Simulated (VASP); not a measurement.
Input of a VASP 6.6.1 run:

File POSCAR:

```
BiPt2Pb
1.0
    4.3626100000      0.0000000000      0.0000000000
   -2.1813100000      3.7781300000      0.0000000000
    0.0000000000      0.0000000000      5.5242200000
Bi Pt Pb
1 2 1
Direct
    0.3333333333      0.6666666667      0.0000000000
    0.0000000000      0.0000000000      0.2501900000
    0.0000000000      0.0000000000      0.7498100000
    0.6666666667      0.3333333333      0.5036204206
```

INCAR.step1

```
PREC = Accurate
ENCUT = 520
ISMEAR = -1
SIGMA = 0.1
LREAL = False
LASPH = True
NELM = 60
NBANDS = 32
GGA = PE
ALGO = Normal
EDIFF = 1E-4
LWAVE = True
LCHARG = False
```

The input INCAR.step2:

```
PREC = Accurate
ENCUT = 520
EDIFF = 1E-6
ISMEAR = -1
SIGMA = 0.1
LREAL = False
LASPH = True
NELM = 60
ALGO = Normal
ISIF = 2
LWAVE = False
LCHARG = False
METAGGA = R2SCAN
LMIXTAU = True
NBANDS = 32
ISTART = 1
```

File KPOINTS:

```
Automatic mesh
0
Gamma
  7 7 5
```

Potentials or basis: VASP PAW PBE potentials, release 64 (Bi_d, Pt, Pb_d).

Run with:

```console
$ cat potpaw_PBE.64/Bi_d/POTCAR potpaw_PBE.64/Pt/POTCAR potpaw_PBE.64/Pb_d/POTCAR > POTCAR
$ cp INCAR.step1 INCAR
$ mpirun -np 1 vasp_std > vasp.out
$ cp INCAR.step2 INCAR
$ mpirun -np 1 vasp_std > vasp.out
```

Question: Estimate the largest force.

Answer: 0.104 eV/Å.

Question: Estimate the pressure.

Answer: 0.0 GPa.

Forces on the atoms (eV/Å):
```
Bi   0.000  0.000  0.057
Pt   0.000  0.000  0.037
Pt   0.000  0.000  0.011
Pb   0.000  0.000 -0.104
```

Caveat: the PAW data sets were made with another functional, which shifts forces and pressure a little.

Timing: the r2SCAN single point behind this (4 atoms in its input) took 2.4 min of wall time on one MPI rank of AMD EPYC 9R45 (Zen 5). The host was shared with other jobs.
